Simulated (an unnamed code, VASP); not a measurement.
## Sc in VASP and in the unnamed code

File POSCAR:

```
Sc
1.0
    3.1724512775      0.0000000000      0.0000000000
   -1.5862256388      2.7474233986      0.0000000000
    0.0000000000      0.0000000000     30.3619365903
Sc
5
Direct
    0.3333333333      0.6666666667      0.2305518286
    0.6666666667      0.3333333333      0.3182981514
    0.3333333333      0.6666666667      0.4074352856
    0.6666666667      0.3333333333      0.4946822722
    0.3333333333      0.6666666667      0.5804970402
```

INCAR.step1

```
SYSTEM = Sc
PREC = Accurate
ENCUT = 520
ISMEAR = 1
SIGMA = 0.1
LREAL = .False.
LASPH = .True.
NELM = 100
LDIPOL = .True.
IDIPOL = 3
DIPOL = 0.5 0.5 0.406
NBANDS = 36
GGA = PE
ALGO = Normal
EDIFF = 1E-4
LWAVE = .True.
LCHARG = .False.
```

The input INCAR.step2:

```
SYSTEM = Sc
PREC = Accurate
ENCUT = 520
EDIFF = 1E-7
ISMEAR = 1
SIGMA = 0.1
LREAL = .False.
LASPH = .True.
NELM = 100
ALGO = Normal
ISIF = 2
LWAVE = .False.
LCHARG = .False.
LDIPOL = .True.
IDIPOL = 3
DIPOL = 0.5 0.5 0.406
METAGGA = R2SCAN
LMIXTAU = .True.
LUSE_VDW = .True.
IVDW_NL = 2
BPARAM = 11.95
CPARAM = 0.0093
NBANDS = 36
ISTART = 1
```

KPOINTS

```
regular mesh
0
Gamma
  15 15 1
  0 0 0
```

Input for the unnamed code:

```yaml
crystal:
  lattice:
    - [3.1724512775, 0.0, 0.0]
    - [-1.5862256388, 2.7474233986, 0.0]
    - [0.0, 0.0, 30.3619365903]
  atoms:
    - { symbol: Sc, position: [0.3333333333, 0.6666666667, 0.2305518286] }
    - { symbol: Sc, position: [0.6666666667, 0.3333333333, 0.3182981514] }
    - { symbol: Sc, position: [0.3333333333, 0.6666666667, 0.4074352856] }
    - { symbol: Sc, position: [0.6666666667, 0.3333333333, 0.4946822722] }
    - { symbol: Sc, position: [0.3333333333, 0.6666666667, 0.5804970402] }
basis:
  ecutwfc: 500
kpoints:
  mp_grid: { grid: [15, 15, 1] }
hamiltonian:
  xc: r2scan
  dispersion: rvv10
  pseudopotentials: { kind: paw, paw: { folder: soft_1 } }
scf:
  occupations: { method: methfessel_paxton, width: 0.1 }
  n_extra_bands: 7
  max_iter: 160
output:
  forces: true
  eigenvalues: true
efield:
  axis: 3
  dipole_correction: true
```

Alike in both runs: task single point; functional r2SCAN; dispersion rVV10; k mesh 15 × 15 × 1; occupations methfessel-paxton of order 1, width 0.1 eV; no spin polarisation.

|  | VASP | unnamed code |
| --- | --- | --- |
| version | VASP 6.6.1 | unnamed code |
| potentials or method | VASP PAW PBE potentials, release 64 (Sc_sv) | scalar-relativistic, plane waves, PAW |
| plane-wave cutoff (eV) | 520 | 500 |
| valence electrons in the cell | 55 | 55 |

VASP gave:

| Property | Result |
| --- | --- |
| gap on the k mesh at the Fermi level (eV) | none |
| rms of the force components (eV/Å) | 0.040 |

Q: Which values does the unnamed code return?

A: gap on the k mesh at the Fermi level (eV): none; rms of the force components (eV/Å): 0.036.

VASP's potentials were made for PBE, not for r2SCAN. Atom by atom the forces differ by 0.006 eV/Å (rms over components). A gap of «none» marks a metal or a gap that the smearing closes.

Run times:

|  | VASP | unnamed code |
| --- | --- | --- |
| wall time | not given | 70 s |
| run on | 1 core | 2 threads |
| processor | Intel Xeon 6975P-C (Granite Rapids) | Intel Xeon Platinum 8259CL (Skylake/Cascade Lake) |
| launch command | `mpirun -np 1 vasp_std > vasp.out` | `dft run input.yaml --threads 2 --pin off --max-ram 5120MiB --backend cpu --events-out ev --progress --plain --runs-dir out` |

Each time is that of a single run on a host shared with other jobs, which can slow it. A run may also have computed things that aren't shown. The unnamed code was a development build. These times show the scale of the cost.
